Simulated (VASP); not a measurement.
# Hf2Ti7Si2Sn5 in VASP: a series of runs

Runs on Hf2Ti7Si2Sn5. Level: PBE. Tasks: single point.

Program: VASP 6.6.1. These are calculated values, not measurements. Logs are shortened: lines on timing, memory, paths and dates and some standing lists are left out, and cuts for length are marked.

## Step 1: The cell of the first run

The cell holds a disordered packing, 16 atoms: a = 7.047 Å, b = 7.361 Å, c = 5.958 Å, α = 88.75°, β = 93.96°, γ = 92.60°.

## Step 2: Single point, PBE

INCAR

```
  PREC = Accurate
  ENCUT = 520
  EDIFF = 1E-7
  ISMEAR = 0
  SIGMA = 0.1
  LREAL = Auto
  LASPH = T
  NELM = 80
  ALGO = Normal
  ISIF = 2
  LWAVE = F
  LCHARG = F
  GGA = PE
  ISYM = 0
  NBANDS = 105
```

KPOINTS

```
Automatic mesh
0
Gamma
  2 2 2
  0.5 0.5 0.5
```

POSCAR

```
Hf2Ti7Si2Sn5
1.0
    7.0416926830     -0.1613205322     -0.2300686256
   -0.1629910294      7.3584692545      0.0833874607
   -0.2158516050      0.0574513003      5.9534441961
Ti Sn Hf Si
7 5 2 2
Direct
    0.4534408803      0.1634791596      0.0690440349
    0.2957655302      0.4646116414      0.8420829304
    0.0769818845      0.2073292036      0.5987050346
    0.7982825693      0.9905002655      0.3280573280
    0.7890786241      0.3494896169      0.8292573245
    0.3064805221      0.4549463208      0.3284823793
    0.2062706133      0.9349584244      0.3141097767
    0.4778338109      0.1490955595      0.5934743517
    0.7534653232      0.3786187950      0.3216428760
    0.0000250566      0.6412532515      0.0827186423
    0.5645404769      0.6891783400      0.5876436636
    0.5128342470      0.7544896115      0.0859692458
    1.0088131528      0.6599232872      0.5834183305
    0.8223165364      0.9615637321      0.8442406650
    0.2149585393      0.9176333711      0.8280038891
    0.0819600477      0.2055406097      1.0706440739
```

Potentials or basis: VASP PAW PBE potentials, release 64 (Ti_sv, Sn_d, Hf_pv, Si).

The run is started by

```console
> cat potpaw_PBE.64/Ti_sv/POTCAR potpaw_PBE.64/Sn_d/POTCAR potpaw_PBE.64/Hf_pv/POTCAR potpaw_PBE.64/Si/POTCAR > POTCAR
> mpirun -np 1 vasp_std > vasp.out
```

OUTCAR:

```text
PREC = Accurate
   ENCUT = 520
   EDIFF = 1E-7
   ISMEAR = 0
   LREAL = Auto
   LASPH = T
   NELM = 80
   ISIF = 2
   GGA = PE
   ISYM = 0

 ion  position               nearest neighbor table
   1  0.453  0.163  0.069-  16 2.65  15 2.77   2 2.80   7 2.82   8 2.85   9 2.93  12 3.06   8 3.12

   2  0.296  0.465  0.842-   3 2.76  16 2.77   1 2.80  13 2.88   6 2.89  12 2.92  11 2.94  10 2.97
                             8 3.15
   3  0.077  0.207  0.599-  15 2.69   2 2.76   5 2.78  16 2.81   7 2.87   8 2.88   4 2.90   6 2.91
                            14 2.93   9 3.03  13 3.39
   4  0.798  0.991  0.328-   9 2.89   3 2.90  14 2.91  12 2.92  16 2.98  14 3.07   8 3.13  11 3.15
                            13 3.21
   5  0.789  0.349  0.829-  16 2.68   3 2.78  14 2.87   8 2.89  10 2.94   9 2.97   9 3.02  13 3.10
                            11 3.27
   6  0.306  0.455  0.328-  16 2.79  11 2.85   2 2.89  10 2.90   3 2.91   8 2.97  12 2.99  13 3.13
                             9 3.23
   7  0.206  0.935  0.314-  16 2.59   1 2.82   3 2.87  10 2.87   8 2.88  15 2.91  13 2.92  12 3.00

   8  0.478  0.149  0.593-   1 2.85  15 2.87   3 2.88   7 2.88   5 2.89   6 2.97   9 3.04   1 3.12
                            14 3.12   4 3.13   2 3.15  11 3.47
   9  0.753  0.379  0.322-   4 2.89   1 2.93  10 2.95   5 2.97   5 3.02   3 3.03   8 3.04  13 3.06
                            16 3.17  11 3.20   6 3.23  12 3.53
  10  0.000  0.641  0.083-   7 2.87   6 2.90  15 2.94   5 2.94   9 2.95   2 2.97  13 2.98  13 2.99
                            14 3.00  16 3.29  12 3.57  12 3.67
  11  0.565  0.689  0.588-   6 2.85   2 2.94  14 3.01  12 3.02  12 3.07   4 3.15  13 3.15   9 3.20
                             5 3.27  15 3.45   8 3.47
  12  0.513  0.754  0.086-  15 2.81   2 2.92   4 2.92   6 2.99   7 3.00  11 3.02  14 3.03   1 3.06
                            11 3.07   9 3.53  10 3.57  10 3.67
  13  0.009  0.660  0.583-  15 2.72   2 2.88   7 2.92  10 2.98  10 2.99   9 3.06   5 3.10  14 3.13
                             6 3.13  11 3.15   4 3.21   3 3.39
  14  0.822  0.962  0.844-  16 2.80  15 2.81   5 2.87   4 2.91   3 2.93  10 3.00  11 3.01  12 3.03
                             4 3.07   8 3.12  13 3.13
  15  0.215  0.918  0.828-   3 2.69  13 2.72   1 2.77  14 2.81  12 2.81  16 2.82   8 2.87   7 2.91
                            10 2.94  11 3.45
  16  0.082  0.206  0.071-   7 2.59   1 2.65   5 2.68   2 2.77   6 2.79  14 2.80   3 2.81  15 2.82
                             4 2.98   9 3.17  10 3.29

IMPORTANT INFORMATION: All symmetrisations will be switched off!
NOSYMM: (Re-)initialisation of all symmetry stuff for point group C_1.

----------------------------------------------------------------------------------------

                                     Primitive cell

  volume of cell :     307.9335

  direct lattice vectors                    reciprocal lattice vectors
     7.041692683 -0.161320532 -0.230068626     0.142249694  0.003092741  0.005127644
    -0.162991029  7.358469255  0.083387461     0.003075973  0.135979569 -0.001200691
    -0.215851605  0.057451300  5.953444196     0.005454102 -0.001785092  0.168184970

  length of vectors
     7.047296767  7.360746519  5.957632950     0.142375677  0.136019655  0.168282851

  position of ions in fractional coordinates (direct lattice)
     0.453440880  0.163479160  0.069044035
     0.295765530  0.464611641  0.842082930
     0.076981885  0.207329204  0.598705035
     0.798282569  0.990500266  0.328057328
     0.789078624  0.349489617  0.829257324
     0.306480522  0.454946321  0.328482379
[... 8 lines left out ...]
     0.214958539  0.917633371  0.828003889
     0.081960048  0.205540610  0.070644074

  ion indices of the primitive-cell ions
   primitive index   ion index
                 1           1
                 2           2
                 3           3
                 4           4
                 5           5
                 6           6
[... 8 lines left out ...]
                15          15
                16          16

----------------------------------------------------------------------------------------

 KPOINTS: Automatic mesh

Automatic generation of k-mesh.
 Grid dimensions read from file:
 generate k-points for:    2    2    2

 Generating k-lattice:

  Cartesian coordinates                     Fractional coordinates (reciprocal lattice)
     0.071124847  0.001546371  0.002563822     0.500000000  0.000000000  0.000000000
     0.001537986  0.067989785 -0.000600346     0.000000000  0.500000000  0.000000000
     0.002727051 -0.000892546  0.084092485    -0.000000000  0.000000000  0.500000000

  Length of vectors
     0.071187838  0.068009827  0.084141425

  Shift w.r.t. Gamma in fractional coordinates (k-lattice)
     0.500000000  0.500000000  0.500000000

 Subroutine IBZKPT returns following result:
 ===========================================

 Found      4 irreducible k-points:

 Following reciprocal coordinates:
            Coordinates               Weight
  0.250000  0.250000  0.250000      2.000000
 -0.250000  0.250000  0.250000      2.000000
  0.250000 -0.250000  0.250000      2.000000
 -0.250000 -0.250000  0.250000      2.000000
   k-points           NKPTS =      4   k-points in BZ     NKDIM =      4   number of bands    NBANDS=    105
   number of dos      NEDOS =    301   number of ions     NIONS =     16
   total plane-waves  NPLWV = 145152
   dimension x,y,z NGX =    54 NGY =   56 NGZ =   48
   dimension x,y,z NGXF=   108 NGYF=  112 NGZF=   96
   ions per type =               7   5   2   2
   NGX,Y,Z   is equivalent  to a cutoff of  12.74, 12.65, 13.39 a.u.
   NGXF,Y,Z  is equivalent  to a cutoff of  25.48, 25.30, 26.79 a.u.
 SYSTEM =  unknown system
   PREC   = accura    normal or accurate (medium, high low for compatibility)
   ISTART =      0    job   : 0-new  1-cont  2-samecut
   ICHARG =      2    charge: 1-file 2-atom 10-const
   ISPIN  =      1    spin polarized calculation?
   LNONCOLLINEAR =      F non collinear calculations
   LSORBIT =      F    spin-orbit coupling
   LASPH  =      T    aspherical Exc in radial PAW
   ENCUT  =  520.0 eV  38.22 Ry    6.18 a.u.  13.10 13.69 11.08*2*pi/ulx,y,z
   NELM   =     80;   NELMIN=  2; NELMDL= -5     # of ELM steps
   EDIFF  = 0.1E-06   stopping-criterion for ELM
   LREAL  =      T    real-space projection
   EDIFFG = 0.1E-05   stopping-criterion for IOM
   NSW    =      0    number of steps for IOM
   IBRION =     -1    ionic relax: 0-MD 1-quasi-New 2-CG
   NFREE  =      0    steps in history (QN), initial steepest desc. (CG)
   ISIF   =      2    stress and relaxation
   ISYM   =      0    0-nonsym 1-usesym 2-fastsym
   POTIM  = 0.5000    time-step for ionic-motion
   TEBEG  =    0.0;   TEEND  =   0.0 temperature during run
   PSTRESS=    0.0 pullay stress
   NELECT =     182.0000    total number of electrons
   NUPDOWN=      -1.0000    fix difference up-down
   EMIN   =  10.00;   EMAX   =-10.00  energy-range for DOS
   EFERMI =   0.00;   METHOD = LEGACY
   ISMEAR =     0;   SIGMA  =   0.10  broadening in eV -4-tet -1-fermi 0-gaus
   EFERMI_NEDOS =   21; number of points for ismear=-14 and -15
   IALGO  =     38    algorithm
   IMIX   =      4    mixing-type and parameters
     AMIX     =   0.40;   BMIX     =  1.00
     AMIX_MAG =   1.60;   BMIX_MAG =  1.00
  volume/ion in A,a.u.               =      19.25       129.88
  Fermi-wavevector in a.u.,A,eV,Ry     =   1.373872  2.596242 25.681332  1.887525
  Thomas-Fermi vector in A             =   2.499350
   LORBIT       =      0    0 simple, 1 ext, 2 COOP (PROOUT), +10 PAW based schemes
   GGA     = PE    functional components
   LHFCALC =     F    Hartree Fock is set to
   AEXX    =    0.0000 exact exchange contribution
   IVDW    =     0    specifies the selected vdW correction
   LEPSILON=     F    determine dielectric tensor
   LRPA    =     F    only Hartree local field effects (RPA)
 non-spin polarized calculation
 Gauss-broadening in eV      SIGMA  =   0.10
  energy-cutoff  :      520.00
  volume of cell :      307.93
 maximum number of plane-waves:      8300
 NGX is ok and might be reduce to    54

 number of electron     182.0000001 magnetization

 Free energy of the ion-electron system (eV)
  ---------------------------------------------------
  ext. energy  EPLUGINS =         0.00000000
  ---------------------------------------------------
  free energy    TOTEN  =      -108.63912647 eV

  energy without entropy =     -108.56539696  energy(sigma->0) =     -108.60226172

 E-fermi :   8.6928     XC(G=0): -11.3296

 val. band max:        8.6572163393   @ k =  -0.2500   0.2500   0.2500
 cond. band min:       8.6962990056   @ k =  -0.2500   0.2500   0.2500
 fundamental gap:      0.0390826663
 Fermi energy:         8.6928020746

 k-point     1 :       0.2500    0.2500    0.2500
  band No.  band energies     occupation
      1     -48.2708      2.00000
      2     -48.2381      2.00000
      3     -48.1801      2.00000
      4     -48.1751      2.00000
      5     -48.0496      2.00000
      6     -47.9718      2.00000
[... 95 lines left out ...]
    102      10.0961      0.00000
    103      10.2166      0.00000

 k-point     2 :      -0.2500    0.2500    0.2500
  band No.  band energies     occupation
      1     -48.2708      2.00000
      2     -48.2381      2.00000
      3     -48.1801      2.00000
      4     -48.1751      2.00000
      5     -48.0495      2.00000
      6     -47.9719      2.00000
[... 95 lines left out ...]
    102      10.0221      0.00000
    103      10.1119      0.00000

 k-point     3 :       0.2500   -0.2500    0.2500
  band No.  band energies     occupation
      1     -48.2708      2.00000
      2     -48.2381      2.00000
      3     -48.1801      2.00000
      4     -48.1751      2.00000
      5     -48.0496      2.00000
      6     -47.9718      2.00000
[... 95 lines left out ...]
    102      10.0006      0.00000
    103      10.1096      0.00000

 k-point     4 :      -0.2500   -0.2500    0.2500
  band No.  band energies     occupation
      1     -48.2708      2.00000
      2     -48.2381      2.00000
      3     -48.1801      2.00000
      4     -48.1751      2.00000
      5     -48.0495      2.00000
      6     -47.9719      2.00000
[... 95 lines left out ...]
    102      10.0250      0.00000
    103      10.1406      0.00000
 [bands above 103 left out]

------------------------ aborting loop because EDIFF is reached ----------------------------------------

  FORCE on cell =-STRESS in cart. coord.  units (eV):
  Direction    XX          YY          ZZ          XY          YZ          ZX
  --------------------------------------------------------------------------------------
  -------------------------------------------------------------------------------------
  Total       -0.1571384     -0.1381150     -0.1637239     -0.0278474     -0.0266600      0.0076461
  in kB       -0.8175908     -0.7186119     -0.8518553     -0.1448899     -0.1387118      0.0397828
  external PRESSURE =      -0.7960193 kB  Pullay stress =       0.0000000 kB

 VOLUME and BASIS-vectors are now :
 -----------------------------------------------------------------------------
  energy-cutoff  :      520.00
  volume of cell :      307.93
      direct lattice vectors                 reciprocal lattice vectors
     7.041692683 -0.161320532 -0.230068626     0.142249694  0.003092741  0.005127644
    -0.162991029  7.358469255  0.083387461     0.003075973  0.135979569 -0.001200691
    -0.215851605  0.057451300  5.953444196     0.005454102 -0.001785092  0.168184970

 POSITION                                       TOTAL-FORCE (eV/Angst)
 -----------------------------------------------------------------------------------
      3.15144      1.13377      0.32036        -0.002120     -0.008284      0.019115
      1.82520      3.41950      4.98399         0.003502     -0.003094     -0.010116
      0.37906      1.54760      3.56393        -0.013453      0.003106      0.005023
      5.38901      7.17863      1.85201        -0.005744     -0.007030     -0.006324
      5.32049      2.49206      4.78454         0.008777     -0.008869     -0.006149
      2.01309      3.31714      1.92303        -0.004879      0.006825     -0.005091
[... 8 lines left out ...]
      1.18538      6.76527      4.95654        -0.007101     -0.005891     -0.007496
      0.52839      1.50330      0.41886        -0.010760      0.005407     -0.000175
 -----------------------------------------------------------------------------------
    total drift:                               -0.059183      0.035193      0.009307

  FREE ENERGIE OF THE ION-ELECTRON SYSTEM (eV)
  ---------------------------------------------------
  free  energy   TOTEN  =      -108.6391264724 eV

  energy  without entropy=     -108.5653969604  energy(sigma->0) =     -108.60226172
```

Run time: 12 min. Hardware: 1 thread of Intel Xeon 8259CL, shared host; peak memory 0.43 GiB.

What came out:

| Quantity | Value |
| --- | --- |
| Free energy | -108.6391 eV |
| Pressure | -0.1 GPa |
| Largest force | 0.045 eV/Å |
| Band gap on the k mesh | 0.04 eV |

Forces on the atoms (eV/Å):
```
Ti  -0.002 -0.008  0.019
Ti   0.004 -0.003 -0.010
Ti  -0.013  0.003  0.005
Ti  -0.006 -0.007 -0.006
Ti   0.009 -0.009 -0.006
Ti  -0.005  0.007 -0.005
Ti  -0.012 -0.009  0.011
Sn   0.009 -0.009  0.009
Sn   0.004 -0.002  0.001
Sn   0.024 -0.008  0.018
Sn   0.004  0.009 -0.004
Sn  -0.014  0.005 -0.001
Hf   0.013 -0.008 -0.002
Hf   0.004  0.040 -0.020
Si  -0.007 -0.006 -0.007
Si  -0.011  0.005  0.000
```

Levels at points of the mesh, in eV from the valence-band top:
| k point | band 88 | band 89 | band 90 | band 91 | band 92 | band 93 | band 94 | band 95 |
| --- | --- | --- | --- | --- | --- | --- | --- | --- |
| (0.25, 0.25, 0.25) | -0.42 | -0.24 | -0.17 | -0.02 | 0.07 | 0.27 | 0.38 | 0.57 |

Caveat: spin-orbit coupling is left out, which moves the levels of the heavy elements.

## Step 3: Single point, PBE

This run uses another cell than the first one, of 22.61 Å³/atom.

INCAR

```
  ALGO = Normal
  EDIFF = 1E-6
  ENCUT = 520
  GGA = PE
  ISIF = 2
  ISMEAR = -1
  LASPH = T
  LCHARG = T
  LELF = T
  LREAL = Auto
  LVHAR = T
  LWAVE = F
  NBANDS = 105
  NELM = 60
  PREC = Accurate
  SIGMA = 0.1913
```

KPOINTS

```
k-points
0
Gamma
  3 3 3
```

POSCAR

```
Hf2Ti7Si2Sn5
1.0
    6.9502750000     -0.0960840000      0.1117440000
   -0.0960840000      7.2928480000     -0.0979470000
    0.1117440000     -0.0979470000      7.1420180000
Ti Sn Hf Si
7 5 2 2
Direct
    0.5051616913      0.0815309435      0.0182408526
    0.2776665778      0.5761463155      0.7879066340
    0.9961336722      0.1269066714      0.5484123537
    0.9040439905      0.0620208600      0.2062062026
    0.7619631024      0.3145872165      0.7964639902
    0.2740780166      0.3965360532      0.2702952481
    0.2538554670      0.8444235087      0.4183214098
    0.4228170071      0.2062610513      0.6441997728
    0.7024103722      0.3859332051      0.3202756057
    0.0437609348      0.6826915256      0.1132963066
    0.6590130251      0.8700793543      0.4997116135
    0.5442119045      0.6731972058      0.0645649436
    0.9326952238      0.6008776107      0.5738208043
    0.7819844852      0.9401968051      0.8566726632
    0.1673676040      0.8883418819      0.7556517525
    0.1060706362      0.2010523385      0.9414639207
```

Potentials or basis: VASP PAW PBE potentials, release 64 (Ti_sv, Sn_d, Hf_pv, Si).

The run is started by

```console
> cat potpaw_PBE.64/Ti_sv/POTCAR potpaw_PBE.64/Sn_d/POTCAR potpaw_PBE.64/Hf_pv/POTCAR potpaw_PBE.64/Si/POTCAR > POTCAR
> mpirun -np 1 vasp_std > vasp.out
```

Wall time 68 min (1 thread of Intel Xeon 8259CL, shared host); peak memory 0.62 GiB.

The run converged. Its results:

| Property | Result |
| --- | --- |
| Free energy | -102.3065 eV |
| Pressure | -3.2 GPa |
| Largest force | 2.804 eV/Å |
| Band gap on the k mesh | zero (bands 91 and 92 overlap by 0.04 eV) |

Forces on the atoms (eV/Å):
```
Ti  -2.056  1.014  1.614
Ti   0.097 -1.433 -0.324
Ti   0.717  0.780  0.394
Ti   0.204 -0.729  0.000
Ti   0.415  0.620  1.285
Ti  -0.436 -0.338 -0.140
Ti   0.228 -0.002 -0.499
Sn  -1.168 -0.075 -0.995
Sn  -0.250 -0.805 -0.237
Sn  -0.555  0.114 -0.184
Sn  -1.200  0.416 -1.681
Sn  -0.228 -0.019  0.473
Hf   1.779  0.525 -0.085
Hf   2.319 -1.072  0.367
Si  -0.145  0.648  0.586
Si   0.280  0.356 -0.574
```

Stress tensor (GPa, compression positive):
```
-2.63 -2.12 -1.62
-2.12 -6.20  0.22
-1.62  0.22 -0.67
```

Levels at points of the mesh, in eV from the Fermi level:
| k point | band 87 | band 88 | band 89 | band 90 | band 91 | band 92 | band 93 | band 94 | band 95 | band 96 |
| --- | --- | --- | --- | --- | --- | --- | --- | --- | --- | --- |
| (0.00, 0.00, 0.00) | -0.34 | -0.26 | -0.18 | -0.14 | -0.07 | 0.02 | 0.17 | 0.30 | 0.39 | 0.42 |

Caveat: the atoms stand as in a frame of molecular dynamics; spin-orbit coupling is left out, which moves the levels of the heavy elements.
